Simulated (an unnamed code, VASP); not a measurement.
# Two plane-wave programs on As

Contents of INCAR:

```
ALGO = Normal
EDIFF = 1E-6
ENCUT = 510
GGA = PE
GGA_COMPAT = False
ISIF = 2
ISMEAR = -1
LASPH = True
LCHARG = False
LREAL = False
LWAVE = False
NBANDS = 38
NELM = 120
PREC = Accurate
SIGMA = 0.05
```

The input KPOINTS:

```
k-points
0
Gamma
  8 8 6
```

Contents of POSCAR:

```
As
1.0
    1.8127513088     -5.4630861361      0.0000000000
    1.8127513088      5.4630861361      0.0000000000
    0.0000000000      0.0000000000      4.4399990961
As
4
Direct
    0.3900000000      0.6100000000      0.5600000000
    0.8900000000      0.1100000000      0.9400000000
    0.6100000000      0.3900000000      0.4400000000
    0.1100000000      0.8900000000      0.0600000000
```

Contents of input.yaml:

```yaml
crystal:
  lattice:
    - [1.8127513088, -5.4630861361, 0.0]
    - [1.8127513088, 5.4630861361, 0.0]
    - [0.0, 0.0, 4.4399990961]
  atoms:
    - { symbol: As, position: [0.39, 0.61, 0.56] }
    - { symbol: As, position: [0.89, 0.11, 0.94] }
    - { symbol: As, position: [0.61, 0.39, 0.44] }
    - { symbol: As, position: [0.11, 0.89, 0.06] }
hamiltonian:
  xc: pbe
  pseudopotentials: { kind: paw }
kpoints:
  mp_grid: { grid: [8, 8, 6] }
scf:
  occupations: { method: fermi_dirac, width: 0.05 }
output:
  forces: true
  stress: true
  eigenvalues: true
```

Alike in both runs: task single point; functional PBE; k mesh 8 × 8 × 6; occupations fermi-dirac, width 0.05 eV; no spin polarisation.

```csv
,VASP,unnamed code
version,VASP 6.6.1,unnamed code
potentials or method,"VASP PAW PBE potentials, release 64 (As_d)",unnamed-code PAW
plane-wave cutoff (eV),510,420
valence electrons in the cell,60,60
```

|  | VASP | unnamed code | unnamed code less VASP |
| --- | --- | --- | --- |
| gap on the k mesh at the Fermi level (eV) | 0.04 | 0.04 | +0.005 |
| least direct gap on the mesh (eV) | 0.11 | 0.11 | +0.003 |
| pressure (GPa) | 4.7 | 4.6 | -0.14 |
| traceless stress, the component that is largest in VASP (GPa) | 1.06 | 1.08 | +0.017 |
| rms of the force components (eV/Å) | 0.155 | 0.149 | -0.0065 |

Atom by atom the forces differ by 0.007 eV/Å (rms over components).

Time and hardware:

- unnamed code: 9.4 s of wall time on 2 threads of an Intel Xeon at 2.7 GHz, started by `dft run input.yaml --threads 2 --pin off --max-ram 5120MiB --backend cpu --events-out ev --progress --plain --runs-dir out`.

Each time is that of a single run on a shared host, so it is rough. A time includes anything else that the run computed. The unnamed code was a development build.
